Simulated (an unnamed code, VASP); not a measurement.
Fe: VASP beside the unnamed code

File INCAR:

```
SYSTEM = Fe
ALGO     = Normal         ! electronic algorithm
EDIFF    = 1E-7           ! SCF threshold, eV
ENCUT    = 520            ! plane-wave cutoff, eV
GGA      = PS             ! functional
ISIF     = 2              ! what is computed and relaxed
ISMEAR   = -1             ! smearing method
ISPIN    = 2              ! spin polarisation
LASPH    = .True.         ! aspherical terms in the spheres
LCHARG   = .False.        ! write CHGCAR
LMAXMIX  = 4              ! l up to which the mixer works
LORBIT   = 11             ! projections on sites
LREAL    = .False.        ! projectors in reciprocal space
LWAVE    = .False.        ! write WAVECAR
MAGMOM   = 2.132          ! initial moments
NBANDS   = 14             ! bands
NELM     = 150            ! most SCF steps
PREC     = Accurate       ! precision mode
SIGMA    = 0.05           ! smearing width, eV
```

File KPOINTS:

```
k-points
0
Gamma
  26 26 26
  0 0 0
```

The input POSCAR:

```
Fe
1.0
   -1.4302709412      1.4302709412      1.4302709412
    1.4302709412     -1.4302709412      1.4302709412
    1.4302709412      1.4302709412     -1.4302709412
Fe
1
Direct
    0.0000000000      0.0000000000      0.0000000000
```

Input for the unnamed code:

```yaml
crystal:
  lattice:
    - [-1.430270941, 1.430270941, 1.430270941]
    - [1.430270941, -1.430270941, 1.430270941]
    - [1.430270941, 1.430270941, -1.430270941]
  atoms:
    - { symbol: Fe, position: [0.0, 0.0, 0.0], spin: 2.132 }
hamiltonian:
  xc: pbesol
  pseudopotentials:
    kind: paw
    paw:
      Fe: "pseudopotentials/Fe.paw"
basis:
  ecutwfc: 420
  fft_grid_basis: typed
kpoints:
  mp_grid: { grid: [26, 26, 26], shift: [0, 0, 0] }
magnetization:
  spin_polarized: true
scf:
  occupations: { method: fermi_dirac, width: 0.05 }
output:
  stress: true
```

Alike in both runs: task single point; functional PBEsol; k mesh 26 × 26 × 26; occupations fermi-dirac, width 0.05 eV; collinear spin.

|  | VASP | unnamed code |
| --- | --- | --- |
| version | VASP 6.6.1 | unnamed code |
| potentials or method | VASP PAW PBE potentials, release 64 (Fe) | plane waves (420 eV) with PAW, scalar-relativistic |
| plane-wave cutoff (eV) | 520 | 420 |
| valence electrons in the cell | 8 | 16 |

```tsv
	VASP	unnamed code	unnamed code less VASP
pressure (GPa)	-14.3	-14.6	-0.26
net moment per atom (μB)	2.23	2.21	-0.018
size of the moment on the site where the two differ most (μB)	2.23	2.25	+0.028
```

VASP's potentials were made for PBE, not for PBEsol, and the unnamed code warns of the same on its side. Site moments also hang on the region over which each program counts them. VASP's potentials hold 8 valence electrons a cell and the unnamed code's 16, so a difference there can come from the potentials and not from the codes.
